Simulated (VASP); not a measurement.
# Si2Mo (I4/mmm) in VASP: notebook

The runs below take Si2Mo through single point, with PBEsol.

All numbers are computed with VASP 6.6.1; they aren't measurements. Logs are shortened: lines on timing, memory, paths and dates and some standing lists are left out, and cuts for length are marked.

## Step 1: The cell of the first run

The structure is tetragonal, space group I4/mmm (No. 139). The conventional cell has a = 3.190 Å, b = 3.190 Å, c = 8.232 Å, α = 90.00°, β = 90.00°, γ = 90.00°. Si (site symmetry 4mm) has 5 Mo at 2.63 to 2.76 Å and 9 Si at 2.66 to 3.19 Å within 3.5 Å. Within 3.5 Å of Mo (site symmetry 4/mmm) lie 10 Si at 2.63 to 2.76 Å and 4 Mo at 3.19 Å.

## Step 2: Single point, PBEsol (strain +0.0525 x Voigt [0, 0, 1, 0, 0, 0])

INCAR reads:

```
PREC = Accurate
ENCUT = 520
EDIFF = 1E-6
ISMEAR = 0
SIGMA = 0.15
LREAL = F
LASPH = T
NELM = 60
ALGO = Normal
ISIF = 2
LWAVE = F
LCHARG = F
GGA = PS
NBANDS = 18
```

KPOINTS reads:

```
regular mesh
0
Gamma
  20 20 20
```

POSCAR reads:

```
Si2Mo
1.0
   -1.5950350850      1.5950350850      4.1160033319
    1.5950350850     -1.5950350850      4.1160033319
    1.5950350850      1.5950350850     -4.1160033319
Si Mo
2 1
Direct
    0.3350596647      0.3350596647      0.0000000000
    0.6649403353      0.6649403353      0.0000000000
    0.0000000000      0.0000000000      0.0000000000
```

Potentials or basis: VASP PAW PBE potentials, release 64 (Si, Mo_sv).

Command:

```bash
cat potpaw_PBE.64/Si/POTCAR potpaw_PBE.64/Mo_sv/POTCAR > POTCAR
mpirun -np 1 vasp_std > vasp.out
```

OUTCAR:

```text
PREC = Accurate
   ENCUT = 520
   EDIFF = 1E-6
   ISMEAR = 0
   LREAL = F
   LASPH = T
   NELM = 60
   ISIF = 2
   GGA = PS

 ion  position               nearest neighbor table
   1  0.335  0.335  0.000-   3 2.63   3 2.63   3 2.63   3 2.63   2 2.66   2 2.66   2 2.66   2 2.66
                             2 2.72   3 2.76
   2  0.665  0.665  0.000-   3 2.63   3 2.63   3 2.63   3 2.63   1 2.66   1 2.66   1 2.66   1 2.66
                             1 2.72   3 2.76
   3  0.000  0.000  0.000-   2 2.63   2 2.63   1 2.63   2 2.63   1 2.63   1 2.63   2 2.63   1 2.63
                             1 2.76   2 2.76

  LATTYP: Found a body centered tetragonal cell.
 ALAT       =     3.1900701700
 C/A-ratio  =     2.5805095892

  Lattice vectors:

 A1 = (  -1.5950350850,   1.5950350850,   4.1160033319)
 A2 = (   1.5950350850,  -1.5950350850,   4.1160033319)
 A3 = (   1.5950350850,   1.5950350850,  -4.1160033319)

Analysis of symmetry for initial positions (statically):
=====================================================================
 Subroutine PRICEL returns:
 Original cell was already a primitive cell.

 Routine SETGRP: Setting up the symmetry group for a
 body centered tetragonal supercell.

 Subroutine GETGRP returns: Found 16 space group operations
 (whereof 16 operations were pure point group operations)
 out of a pool of 16 trial point group operations.

The static configuration has the point symmetry D_4h.

Analysis of symmetry for dynamics (positions and initial velocities):
=====================================================================
 Subroutine PRICEL returns:
 Original cell was already a primitive cell.

 Routine SETGRP: Setting up the symmetry group for a
 body centered tetragonal supercell.

 Subroutine GETGRP returns: Found 16 space group operations
 (whereof 16 operations were pure point group operations)
 out of a pool of 16 trial point group operations.

The dynamic configuration has the point symmetry D_4h.

 Subroutine INISYM returns: Found 16 space group operations
 (whereof 16 operations are pure point group operations),
 and found     1 'primitive' translations

----------------------------------------------------------------------------------------

                                     Primitive cell

  volume of cell :      41.8867
[... 87 lines left out ...]
   LSORBIT =      F    spin-orbit coupling
   LASPH  =      T    aspherical Exc in radial PAW
   ENCUT  =  520.0 eV  38.22 Ry    6.18 a.u.   8.73  8.73  8.73*2*pi/ulx,y,z
   NELM   =     60;   NELMIN=  2; NELMDL= -5     # of ELM steps
   EDIFF  = 0.1E-05   stopping-criterion for ELM
   LREAL  =      F    real-space projection
   EDIFFG = 0.1E-04   stopping-criterion for IOM
   NSW    =      0    number of steps for IOM
   IBRION =     -1    ionic relax: 0-MD 1-quasi-New 2-CG
   NFREE  =      0    steps in history (QN), initial steepest desc. (CG)
   ISIF   =      2    stress and relaxation
   ISYM   =      2    0-nonsym 1-usesym 2-fastsym
   POTIM  = 0.5000    time-step for ionic-motion
   TEBEG  =    0.0;   TEEND  =   0.0 temperature during run
   PSTRESS=    0.0 pullay stress
   NELECT =      22.0000    total number of electrons
   NUPDOWN=      -1.0000    fix difference up-down
   EMIN   =  10.00;   EMAX   =-10.00  energy-range for DOS
   EFERMI =   0.00;   METHOD = LEGACY
   ISMEAR =     0;   SIGMA  =   0.15  broadening in eV -4-tet -1-fermi 0-gaus
   EFERMI_NEDOS =   21; number of points for ismear=-14 and -15
   IALGO  =     38    algorithm
   IMIX   =      4    mixing-type and parameters
     AMIX     =   0.40;   BMIX     =  1.00
     AMIX_MAG =   1.60;   BMIX_MAG =  1.00
  volume/ion in A,a.u.               =      13.96        94.22
  Fermi-wavevector in a.u.,A,eV,Ry     =   1.320861  2.496065 23.737714  1.744673
  Thomas-Fermi vector in A             =   2.450656
   LORBIT       =      0    0 simple, 1 ext, 2 COOP (PROOUT), +10 PAW based schemes
   GGA     = PS    functional components
   LHFCALC =     F    Hartree Fock is set to
   AEXX    =    0.0000 exact exchange contribution
   IVDW    =     0    specifies the selected vdW correction
   LEPSILON=     F    determine dielectric tensor
   LRPA    =     F    only Hartree local field effects (RPA)
 non-spin polarized calculation
 Gauss-broadening in eV      SIGMA  =   0.15
  energy-cutoff  :      520.00
  volume of cell :       41.89
 maximum number of plane-waves:      1148
   NGX = 17   NGY = 17   NGZ = 17

 number of electron      22.0000000 magnetization

 Free energy of the ion-electron system (eV)
  ---------------------------------------------------
  ext. energy  EPLUGINS =         0.00000000
  ---------------------------------------------------
  free energy    TOTEN  =       -24.92983682 eV

  energy without entropy =      -24.92472890  energy(sigma->0) =      -24.92728286

 E-fermi :  11.6729     XC(G=0): -12.3257

 val. band max:       11.6677698325   @ k =   0.3000   0.2500   0.2000
 cond. band min:      11.6801078556   @ k =  -0.3500   0.4500   0.3500
 fundamental gap:      0.0123380231
 Fermi energy:        11.6729314773

 k-point     1 :       0.0000    0.0000    0.0000
  band No.  band energies     occupation
      1     -49.0623      2.00000
      2     -23.2545      2.00000
      3     -23.1208      2.00000
      4     -23.1208      2.00000
      5      -1.5453      2.00000
      6       5.3658      2.00000
[... 481 lines left out ...]
      5       0.4691      2.00000
      6       4.2099      2.00000
[... 10 lines left out ...]
     17      18.4908      0.00000
     18      20.2806      0.00000

 [... further k-points ...]

------------------------ aborting loop because EDIFF is reached ----------------------------------------

  FORCE on cell =-STRESS in cart. coord.  units (eV):
  Direction    XX          YY          ZZ          XY          YZ          ZX
  --------------------------------------------------------------------------------------
  -------------------------------------------------------------------------------------
  Total       -1.1014665     -1.1014665     -5.6682957      0.0000000      0.0000000      0.0000000
  in kB      -42.1313795    -42.1313795   -216.8137834      0.0000000      0.0000000      0.0000000
  external PRESSURE =    -100.3588475 kB  Pullay stress =       0.0000000 kB

 VOLUME and BASIS-vectors are now :
 -----------------------------------------------------------------------------
  energy-cutoff  :      520.00
  volume of cell :       41.89
      direct lattice vectors                 reciprocal lattice vectors
    -1.595035085  1.595035085  4.116003332     0.000000000  0.313472728  0.121477064
     1.595035085 -1.595035085  4.116003332     0.313472728  0.000000000  0.121477064
     1.595035085  1.595035085 -4.116003332     0.313472728  0.313472728  0.000000000

 POSITION                                       TOTAL-FORCE (eV/Angst)
 -----------------------------------------------------------------------------------
      0.00000      0.00000      2.75821         0.000000      0.000000      0.208675
      0.00000      0.00000      5.47379        -0.000000     -0.000000     -0.208675
      0.00000      0.00000      0.00000         0.000000      0.000000      0.000000
 -----------------------------------------------------------------------------------
    total drift:                               -0.000000      0.000000      0.000000

  FREE ENERGIE OF THE ION-ELECTRON SYSTEM (eV)
  ---------------------------------------------------
  free  energy   TOTEN  =       -24.9298368181 eV

  energy  without entropy=      -24.9247289001  energy(sigma->0) =      -24.92728286
```

stdout:

```text
POSCAR found type information on POSCAR SiMo
 POSCAR found :  2 types and       3 ions
 scaLAPACK will be used
 -----------------------------------------------------------------------------
|                                                                             |
|                                                                             |
|     You enforced a specific xc type in the INCAR file but a different       |
|     I HOPE YOU KNOW WHAT YOU ARE DOING!                                     |
|                                                                             |
 -----------------------------------------------------------------------------

 LDA part: xc-table for (Slater+PW92), standard interpolation
 POSCAR, INCAR and KPOINTS ok, starting setup
 FFT: planning ... GRIDC
 FFT: planning ... GRID_SOFT
 FFT: planning ... GRID
 WAVECAR not read
 entering main loop
```

It took 20 min on 1 thread of Intel Xeon 8259CL, shared host; peak memory 0.57 GiB.

Results:

- Free energy: -24.9298 eV
- Pressure: -10.0 GPa
- Largest force: 0.209 eV/Å
- Band gap on the k mesh: zero (bands 11 and 12 overlap by 0.92 eV)

Forces on the atoms (eV/Å):
```
Si   0.000  0.000  0.209
Si   0.000  0.000 -0.209
Mo   0.000  0.000  0.000
```

Stress tensor (GPa, compression positive):
```
 -4.21   0.00   0.00
  0.00  -4.21   0.00
  0.00   0.00 -21.68
```

Caveat: the cell differs from its parent crystal (strain +0.0525 x Voigt [0, 0, 1, 0, 0, 0]); the stress differs along the axes, from -22 to -4 GPa; the PAW data sets were made with another functional, which shifts forces and pressure a little.

## Step 3: Single point, PBEsol (strain +0.0600 x Voigt [0, 0, 1, 0, 0, 0])

INCAR reads:

```
SYSTEM = Si2Mo
  PREC = Accurate
  ENCUT = 520
  EDIFF = 1E-6
  ISMEAR = 0
  SIGMA = 0.15
  LREAL = .FALSE.
  LASPH = .TRUE.
  NELM = 80
  ALGO = Normal
  ISIF = 2
  LWAVE = .FALSE.
  LCHARG = .FALSE.
  GGA = PS
  NBANDS = 18
```

KPOINTS reads:

```
Automatic mesh
0
G
  20 20 20
  0 0 0
```

POSCAR reads:

```
Si2Mo
1.0
   -1.5950350850      1.5950350850      4.1453335219
    1.5950350850     -1.5950350850      4.1453335219
    1.5950350850      1.5950350850     -4.1453335219
Si Mo
2 1
Direct
    0.3350596647      0.3350596647      0.0000000000
    0.6649403353      0.6649403353      0.0000000000
    0.0000000000      0.0000000000      0.0000000000
```

Potentials or basis: VASP PAW PBE potentials, release 64 (Si, Mo_sv).

Command:

```bash
cat potpaw_PBE.64/Si/POTCAR potpaw_PBE.64/Mo_sv/POTCAR > POTCAR
mpirun -np 1 vasp_std > vasp.out
```

It took 19 min on 1 thread of Intel Xeon 8259CL, shared host; peak memory 0.57 GiB.

Results (log left out):

| Quantity | Value |
| --- | --- |
| Free energy | -24.8873 eV |
| Pressure | -11.2 GPa |
| Largest force | 0.240 eV/Å |
| Band gap on the k mesh | zero (bands 11 and 12 overlap by 0.93 eV) |

Forces on the atoms (eV/Å):
```
Si   0.000  0.000  0.240
Si   0.000  0.000 -0.240
Mo   0.000  0.000  0.000
```

Stress tensor (GPa, compression positive):
```
 -4.79   0.00   0.00
  0.00  -4.79   0.00
  0.00   0.00 -23.98
```

Levels at points of the mesh, in eV from the Fermi level:
| k point | band 8 | band 9 | band 10 | band 11 | band 12 | band 13 | band 14 | band 15 |
| --- | --- | --- | --- | --- | --- | --- | --- | --- |
| (0.00, 0.00, 0.00) | -3.02 | -2.30 | -2.30 | 0.57 | 3.18 | 3.31 | 3.39 | 3.73 |
| (0.50, 0.00, 0.00) | -4.51 | -2.61 | -2.23 | -0.37 | 2.18 | 3.29 | 3.37 | 3.44 |
| (0.50, 0.50, 0.00) | -5.24 | -4.25 | -3.28 | -1.21 | 2.30 | 2.33 | 2.38 | 2.58 |
| (0.50, 0.50, 0.50) | -2.15 | -0.65 | -0.65 | -0.16 | -0.16 | 0.65 | 3.47 | 4.34 |

Caveat: the cell differs from its parent crystal (strain +0.0600 x Voigt [0, 0, 1, 0, 0, 0]); the stress differs along the axes, from -24 to -5 GPa; the PAW data sets were made with another functional, which shifts forces and pressure a little.
